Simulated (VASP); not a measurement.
Runs of VASP 6.6.1 on CsBr. The structure is that of space group Pm-3m (No. 221), or close to it. The cells are those of the table. 

| cell | gap on the mesh (eV) | pressure (GPa) |
| --- | --- | --- |
| a = 4.383 Å, 2 atoms | 4.26 | 0.1 |
| a = 4.326 Å, 2 atoms | 4.41 | (c) |
| a = 4.297 Å, 2 atoms | (a) | 1.0 |
| a = 4.267 Å, 2 atoms | 4.57 | 1.3 |
| a = 4.410 Å, 2 atoms | (b) | -0.1 |

Alike in all rows: task single point; level PBE; potentials or basis VASP PAW PBE potentials, release 64 (Cs_sv, Br); no spin polarisation; k mesh 6 × 6 × 6; cutoff (eV) 500; smearing fermi-dirac 0.05 eV.

Problem. Fill in the values left out.

Solution. (a) 4.49; (b) 4.19; (c) 0.7.

Caveats: spin-orbit coupling is left out, which moves the levels of the heavy elements.

A k mesh can miss the band edges, and the runs leave out spin-orbit coupling on Br, Cs.

Cost: 5 timed runs behind this (PBE single point; inputs of 2 atoms) needed 10 to 12 s of wall time each (median 11 s), on one MPI rank of AMD EPYC 9R14 (Zen 4) or AMD EPYC 9R45 (Zen 5). The hosts were shared with other jobs, which can slow a run.
